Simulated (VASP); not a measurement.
**C: single point with PBE**

C:

```
CELL_PARAMETERS angstrom
2.52055 -0.09238 -0.09238
-1.34027 2.22905 -0.03381
-0.45553 -0.45553 12.42911
ATOMIC_POSITIONS crystal
C 0.00000 0.00000 0.18686
C 0.00000 0.00000 0.68686
C 0.00000 0.00000 0.31314
C 0.00000 0.00000 0.81314
C 0.33333 0.66667 0.52077
C 0.66667 0.33333 0.02077
C 0.33333 0.66667 0.97923
C 0.66667 0.33333 0.47923
C 0.33333 0.66667 0.64510
C 0.66667 0.33333 0.14510
C 0.33333 0.66667 0.85490
C 0.66667 0.33333 0.35490
```

```
Program                : VASP 6.6.1
Task                   : single point
Functional             : PBE
Potentials or basis    : VASP PAW PBE potentials, release 64 (C)
Cutoff                 : 520 eV
k mesh                 : 12 × 12 × 2
Occupations            : gaussian, width 0.05 eV
Spin                   : no spin polarisation
Dipole correction      : no
Further INCAR settings : ALGO = Normal; EDIFF = 1e-06; NBANDS = 36
```

```json
{
  "Pressure": "5.7 GPa",
  "Largest force": "1.129 eV/Å",
  "Band gap on the k mesh": "2.42 eV (least direct gap 3.56 eV)"
}
```

Forces in eV/Å, atoms in the order of the input:
```
C   -0.058  0.256  0.022
C    0.924  0.534  0.369
C   -0.924 -0.534 -0.369
C    0.058 -0.256 -0.022
C    0.667  0.448  0.306
C    0.028  0.173  0.045
C   -0.028 -0.173 -0.045
C   -0.667 -0.448 -0.306
C   -0.626 -0.434 -0.260
C   -0.050 -0.166 -0.012
C    0.050  0.166  0.012
C    0.626  0.434  0.260
```

Stress tensor (GPa, compression positive):
```
 5.81 39.96 35.95
39.96  6.49 35.68
35.95 35.68  4.84
```

Levels at points of the mesh, in eV from the valence-band top:
| k point | band 20 | band 21 | band 22 | band 23 | band 24 | band 25 | band 26 | band 27 | band 28 | band 29 |
| --- | --- | --- | --- | --- | --- | --- | --- | --- | --- | --- |
| (0.00, 0.00, 0.00) | -1.65 | -1.29 | -1.14 | -0.71 | 0.00 | 3.56 | 4.34 | 4.66 | 4.89 | 5.49 |
| (0.50, 0.00, 0.00) | -5.37 | -5.35 | -5.04 | -4.13 | -3.52 | 2.57 | 3.26 | 3.44 | 3.70 | 5.17 |
| (0.00, 0.50, 0.00) | -5.32 | -4.69 | -4.69 | -3.72 | -3.36 | 3.88 | 3.95 | 4.63 | 4.68 | 5.76 |
| (0.50, 0.50, 0.00) | -5.25 | -4.15 | -4.09 | -4.00 | -2.91 | 4.42 | 5.38 | 5.91 | 5.99 | 6.08 |
| (0.00, 0.00, 0.50) | -1.96 | -1.29 | -1.12 | -0.70 | -0.43 | 3.75 | 4.07 | 4.96 | 5.06 | 5.37 |
| (0.50, 0.00, 0.50) | -6.02 | -5.30 | -4.67 | -4.34 | -3.38 | 2.66 | 2.93 | 3.47 | 4.13 | 4.30 |
| (0.00, 0.50, 0.50) | -5.51 | -5.17 | -4.06 | -3.60 | -3.50 | 3.70 | 4.04 | 4.27 | 5.32 | 5.38 |
| (0.50, 0.50, 0.50) | -4.87 | -4.74 | -4.06 | -3.37 | -3.16 | 4.35 | 5.41 | 5.52 | 5.62 | 6.50 |

Run time: 4.3 min on 1 thread of Intel(R) Xeon(R) Platinum 8488C (Sapphire Rapids) (shared host), peak memory 0.34 GiB.

Caveat: the cell stands under pressure; forces of over 1 eV/Å act on the atoms, so gaps and moduli don't describe the material at rest. A k mesh can miss the band edges.
